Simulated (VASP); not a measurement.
# HgTe (P3_121) in VASP: further runs, part 2 of 2

VASP 6.6.1. Earlier steps stand in the parts before.

**3. Single point, PBEsol**

INCAR

```
SYSTEM = HgTe
PREC = Accurate ; ENCUT = 500
EDIFF = 1E-6 ; ISMEAR = 0
SIGMA = 0.01 ; LREAL = .FALSE.
LASPH = .TRUE. ; NELM = 120
ALGO = Normal ; ISIF = 2
LWAVE = .FALSE. ; LCHARG = .FALSE.
GGA = PS ; NBANDS = 36
GGA_COMPAT = .FALSE.
```

KPOINTS

```
Automatic mesh
0
G
  6 6 2
  0 0 0
```

POSCAR

```
HgTe
1.0
    4.6554380000      0.0000000000      0.0000000000
   -2.3277190000      4.0317270000      0.0000000000
    0.0000000000      0.0000000000     10.4231890000
Hg Te
3 3
Direct
    0.3161420000      0.3161420000      0.0000000000
    0.0000000000      0.6838580000      0.6666666667
    0.6838580000      0.0000000000      0.3333333333
    0.4855710000      0.4855710000      0.5000000000
    0.0000000000      0.5144290000      0.1666666667
    0.5144290000      0.0000000000      0.8333333333
```

Potentials or basis: VASP PAW PBE potentials, release 64 (Hg, Te).

Command:

```sh
cat potpaw_PBE.64/Hg/POTCAR potpaw_PBE.64/Te/POTCAR > POTCAR
mpirun -np 1 vasp_std > vasp.out
```

OUTCAR:

```text
SYSTEM = HgTe
   PREC = Accurate
   ENCUT = 500
   EDIFF = 1E-6
   ISMEAR = 0
   LREAL = .FALSE.
   LASPH = .TRUE.
   NELM = 120
   ISIF = 2
   GGA = PS

 ion  position               nearest neighbor table
   1  0.316  0.316  0.000-   6 2.72   5 2.72   6 3.33   5 3.33   5 3.69   6 3.69
   2  0.000  0.684  0.667-   6 2.72   4 2.72   6 3.33   4 3.33   4 3.69   6 3.69
   3  0.684  0.000  0.333-   5 2.72   4 2.72   5 3.33   4 3.33   5 3.69   4 3.69
   4  0.486  0.486  0.500-   3 2.72   2 2.72   3 3.33   2 3.33   2 3.69   3 3.69
   5  0.000  0.514  0.167-   3 2.72   1 2.72   3 3.33   1 3.33   1 3.69   3 3.69
   6  0.514  0.000  0.833-   2 2.72   1 2.72   2 3.33   1 3.33   2 3.69   1 3.69

  LATTYP: Found a hexagonal cell.
 ALAT       =     4.6554380000
 C/A-ratio  =     2.2389276798

  Lattice vectors:

 A1 = (   4.6554380000,   0.0000000000,   0.0000000000)
 A2 = (  -2.3277190000,   4.0317270000,   0.0000000000)
 A3 = (   0.0000000000,   0.0000000000,  10.4231890000)

Analysis of symmetry for initial positions (statically):
=====================================================================
 Subroutine PRICEL returns:
 Original cell was already a primitive cell.

 Routine SETGRP: Setting up the symmetry group for a
 hexagonal supercell.

 Subroutine GETGRP returns: Found  6 space group operations
 (whereof  2 operations were pure point group operations)
 out of a pool of 24 trial point group operations.

The static configuration has the point symmetry C_2 .
 The point group associated with its full space group is D_3 .

Analysis of symmetry for dynamics (positions and initial velocities):
=====================================================================
 Subroutine PRICEL returns:
 Original cell was already a primitive cell.

 Routine SETGRP: Setting up the symmetry group for a
 hexagonal supercell.

 Subroutine GETGRP returns: Found  6 space group operations
 (whereof  2 operations were pure point group operations)
 out of a pool of 24 trial point group operations.

The dynamic configuration has the point symmetry C_2 .
 The point group associated with its full space group is D_3 .

 Subroutine INISYM returns: Found  6 space group operations
 (whereof  2 operations are pure point group operations),
 and found     1 'primitive' translations

----------------------------------------------------------------------------------------

                                     Primitive cell

  volume of cell :     195.6376

  direct lattice vectors                    reciprocal lattice vectors
     4.655438000  0.000000000  0.000000000     0.214802560  0.124016333  0.000000000
    -2.327719000  4.031727000  0.000000000     0.000000000  0.248032667  0.000000000
     0.000000000  0.000000000 10.423189000     0.000000000  0.000000000  0.095939928

  length of vectors
     4.655438000  4.655437503 10.423189000     0.248032640  0.248032667  0.095939928

  position of ions in fractional coordinates (direct lattice)
     0.316142000  0.316142000  0.000000000
     0.000000000  0.683858000  0.666666667
     0.683858000  0.000000000  0.333333333
     0.485571000  0.485571000  0.500000000
     0.000000000  0.514429000  0.166666667
[... 43 lines left out ...]
  0.166667  0.166667  0.000000      6.000000
  0.333333  0.166667  0.000000     12.000000
  0.333333  0.333333  0.000000      2.000000
  0.000000  0.000000  0.500000      1.000000
  0.166667  0.000000  0.500000      6.000000
  0.333333  0.000000  0.500000      6.000000
  0.500000  0.000000  0.500000      3.000000
  0.166667  0.166667  0.500000      6.000000
  0.333333  0.166667  0.500000     12.000000
  0.333333  0.333333  0.500000      2.000000
   k-points           NKPTS =     14   k-points in BZ     NKDIM =     14   number of bands    NBANDS=     36
   number of dos      NEDOS =    301   number of ions     NIONS =      6
   total plane-waves  NPLWV = 103680
   dimension x,y,z NGX =    36 NGY =   36 NGZ =   80
   dimension x,y,z NGXF=    72 NGYF=   72 NGZF=  160
   ions per type =               3   3
   NGX,Y,Z   is equivalent  to a cutoff of  12.86, 12.86, 12.76 a.u.
   NGXF,Y,Z  is equivalent  to a cutoff of  25.71, 25.71, 25.52 a.u.
 SYSTEM =  HgTe
   PREC   = accura    normal or accurate (medium, high low for compatibility)
   ISTART =      0    job   : 0-new  1-cont  2-samecut
   ICHARG =      2    charge: 1-file 2-atom 10-const
   ISPIN  =      1    spin polarized calculation?
   LNONCOLLINEAR =      F non collinear calculations
   LSORBIT =      F    spin-orbit coupling
   LASPH  =      T    aspherical Exc in radial PAW
   ENCUT  =  500.0 eV  36.75 Ry    6.06 a.u.   8.49  8.49 19.00*2*pi/ulx,y,z
   NELM   =    120;   NELMIN=  2; NELMDL= -5     # of ELM steps
   EDIFF  = 0.1E-05   stopping-criterion for ELM
   LREAL  =      F    real-space projection
   EDIFFG = 0.1E-04   stopping-criterion for IOM
   NSW    =      0    number of steps for IOM
   IBRION =     -1    ionic relax: 0-MD 1-quasi-New 2-CG
   NFREE  =      0    steps in history (QN), initial steepest desc. (CG)
   ISIF   =      2    stress and relaxation
   ISYM   =      2    0-nonsym 1-usesym 2-fastsym
   POTIM  = 0.5000    time-step for ionic-motion
   TEBEG  =    0.0;   TEEND  =   0.0 temperature during run
   PSTRESS=    0.0 pullay stress
   NELECT =      54.0000    total number of electrons
   NUPDOWN=      -1.0000    fix difference up-down
   EMIN   =  10.00;   EMAX   =-10.00  energy-range for DOS
   EFERMI =   0.00;   METHOD = LEGACY
   ISMEAR =     0;   SIGMA  =   0.01  broadening in eV -4-tet -1-fermi 0-gaus
   EFERMI_NEDOS =   21; number of points for ismear=-14 and -15
   IALGO  =     38    algorithm
   IMIX   =      4    mixing-type and parameters
     AMIX     =   0.40;   BMIX     =  1.00
     AMIX_MAG =   1.60;   BMIX_MAG =  1.00
  volume/ion in A,a.u.               =      32.61       220.04
  Fermi-wavevector in a.u.,A,eV,Ry     =   1.065914  2.014285 15.458555  1.136172
  Thomas-Fermi vector in A             =   2.201481
   LORBIT       =      0    0 simple, 1 ext, 2 COOP (PROOUT), +10 PAW based schemes
   GGA     = PS    functional components
   LHFCALC =     F    Hartree Fock is set to
   AEXX    =    0.0000 exact exchange contribution
   IVDW    =     0    specifies the selected vdW correction
   LEPSILON=     F    determine dielectric tensor
   LRPA    =     F    only Hartree local field effects (RPA)
 non-spin polarized calculation
 Gauss-broadening in eV      SIGMA  =   0.01
  energy-cutoff  :      500.00
  volume of cell :      195.64
 maximum number of plane-waves:      5018
 NGX is ok and might be reduce to    36
   NGX = 17   NGY = 17   NGZ = 39

 number of electron      53.9999996 magnetization

 Free energy of the ion-electron system (eV)
  ---------------------------------------------------
  ext. energy  EPLUGINS =         0.00000000
  ---------------------------------------------------
  free energy    TOTEN  =       -12.75811854 eV

  energy without entropy =      -12.75811854  energy(sigma->0) =      -12.75811854

 E-fermi :   3.1901     XC(G=0):  -9.2872

 val. band max:        3.1024723556   @ k =   0.0000   0.0000   0.5000
 cond. band min:       3.6931295127   @ k =   0.0000   0.0000   0.0000
 fundamental gap:      0.5906571570
 Fermi energy:         3.1900741762

 k-point     1 :       0.0000    0.0000    0.0000
  band No.  band energies     occupation
      1      -8.8055      2.00000
      2      -7.9564      2.00000
      3      -7.9564      2.00000
      4      -4.1735      2.00000
      5      -4.1735      2.00000
      6      -3.9008      2.00000
[... 535 lines left out ...]
     35       8.9608      0.00000
     36       8.9608      0.00000

------------------------ aborting loop because EDIFF is reached ----------------------------------------

  FORCE on cell =-STRESS in cart. coord.  units (eV):
  Direction    XX          YY          ZZ          XY          YZ          ZX
  --------------------------------------------------------------------------------------
  -------------------------------------------------------------------------------------
  Total       -1.7834613     -1.7834608     -2.1187787      0.0000000      0.0000000     -0.0000000
  in kB      -14.6056874    -14.6056833    -17.3517747      0.0000000      0.0000000     -0.0000000
  external PRESSURE =     -15.5210485 kB  Pullay stress =       0.0000000 kB

 VOLUME and BASIS-vectors are now :
 -----------------------------------------------------------------------------
  energy-cutoff  :      500.00
  volume of cell :      195.64
      direct lattice vectors                 reciprocal lattice vectors
     4.655438000  0.000000000  0.000000000     0.214802560  0.124016333  0.000000000
    -2.327719000  4.031727000  0.000000000     0.000000000  0.248032667  0.000000000
     0.000000000  0.000000000 10.423189000     0.000000000  0.000000000  0.095939928

 POSITION                                       TOTAL-FORCE (eV/Angst)
 -----------------------------------------------------------------------------------
      0.73589      1.27460      0.00000         0.013284      0.023008     -0.000000
     -1.59183      2.75713      6.94879         0.013284     -0.023008     -0.000000
      3.18366      0.00000      3.47440        -0.026568     -0.000000      0.000000
      1.13027      1.95769      5.21159        -0.011040     -0.019123     -0.000000
     -1.19745      2.07404      1.73720        -0.011040      0.019123     -0.000000
      2.39489      0.00000      8.68599         0.022081     -0.000000     -0.000000
 -----------------------------------------------------------------------------------
    total drift:                                0.000000      0.000003      0.000000

  FREE ENERGIE OF THE ION-ELECTRON SYSTEM (eV)
  ---------------------------------------------------
  free  energy   TOTEN  =       -12.7581185397 eV

  energy  without entropy=      -12.7581185397  energy(sigma->0) =      -12.75811854
```

It took 78 s on 1 thread of Intel Xeon 8481C, shared host; peak memory 0.34 GiB.

Results:

* Free energy: -12.7581 eV
* Pressure: -1.6 GPa
* Largest force: 0.027 eV/Å
* Band gap on the k mesh: 0.59 eV (least direct gap 0.77 eV)

Forces in eV/Å, atoms in the order of the input:
```
Hg   0.013  0.023  0.000
Hg   0.013 -0.023  0.000
Hg  -0.027  0.000  0.000
Te  -0.011 -0.019  0.000
Te  -0.011  0.019  0.000
Te   0.022  0.000  0.000
```

Levels at points of the mesh, in eV from the valence-band top:
| k point | band 24 | band 25 | band 26 | band 27 | band 28 | band 29 | band 30 | band 31 |
| --- | --- | --- | --- | --- | --- | --- | --- | --- |
| (0.00, 0.00, 0.00) | -1.23 | -0.20 | -0.18 | -0.18 | 0.59 | 2.12 | 2.12 | 3.04 |
| (0.50, 0.00, 0.00) | -2.03 | -1.34 | -1.06 | -0.89 | 0.69 | 1.52 | 1.74 | 2.54 |
| (0.00, 0.00, 0.50) | -1.27 | -0.27 | -0.27 | 0.00 | 1.42 | 1.42 | 2.04 | 2.62 |
| (0.50, 0.00, 0.50) | -2.03 | -1.93 | -1.07 | -0.80 | 0.97 | 1.56 | 2.30 | 2.60 |

Caveat: the PAW data sets were made with another functional, which shifts forces and pressure a little; spin-orbit coupling is left out, which moves the levels of the heavy elements. A k mesh can miss the band edges.
